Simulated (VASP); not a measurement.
A run of VASP 6.6.1 is set up as follows.

INCAR

```
SYSTEM = SiGeH2
PREC = Accurate
ENCUT = 410
EDIFF = 1E-6
ISMEAR = 0
SIGMA = 0.05
LREAL = .FALSE.
LASPH = .TRUE.
NELM = 120
ALGO = Normal
ISIF = 2
LWAVE = .FALSE.
LCHARG = .FALSE.
LDIPOL = .TRUE.
IDIPOL = 3
DIPOL = 0.5 0.5 0.372
GGA = PE
IVDW = 12
NBANDS = 30
GGA_COMPAT = .FALSE.
NELMDL = -8
```

KPOINTS

```
Automatic mesh
0
G
  9 9 1
  0 0 0
```

POSCAR

```
SiGeH2
1.0
    3.9484796499      0.0000000000      0.0000000000
   -1.9742398249      3.4194836831      0.0000000000
    0.0000000000      0.0000000000     25.0598163143
Si Ge H
2 2 4
Direct
    0.3333333333      0.6666666667      0.2704443789
    0.6666666667      0.5000000000      0.5027866804
    0.6666666667      0.3333333333      0.2413653035
    0.3333333333      0.8333333333      0.4736692776
    0.3333333333      0.6666666667      0.3303070325
    0.6666666667      0.3333333333      0.1795703505
    0.6666666667      0.5000000000      0.5626556449
    0.3333333333      0.8333333333      0.4118991360
```

Potentials or basis: VASP PAW PBE potentials, release 64 (Si, Ge_d, H).

Launch:

```sh
$ cat potpaw_PBE.64/Si/POTCAR potpaw_PBE.64/Ge_d/POTCAR potpaw_PBE.64/H/POTCAR > POTCAR
$ mpirun -np 1 vasp_std > vasp.out
```

Question: Predict the largest force.

Answer: 0.024 eV/Å.

Question: What does it give for the dispersion energy per atom?

Answer: -0.099 eV.

Question: What does it give for the band gap on the k mesh?

Answer: 1.86 eV.

Forces on the atoms (eV/Å):
```
Si   0.004 -0.008  0.003
Si   0.000 -0.001  0.004
Ge  -0.001  0.001 -0.022
Ge  -0.004  0.009 -0.021
H    0.002 -0.003 -0.006
H    0.001 -0.001  0.024
H   -0.001  0.001 -0.006
H   -0.002  0.002  0.022
```

Caveat: the cell differs from its parent crystal (layers slid over each other, then relaxed in part).

The PBE+D3(BJ) single point behind this (8 atoms in its input) needed 8.9 min (wall time) on one MPI rank of virtual AMD Turin. The host was shared, so the time is rough.
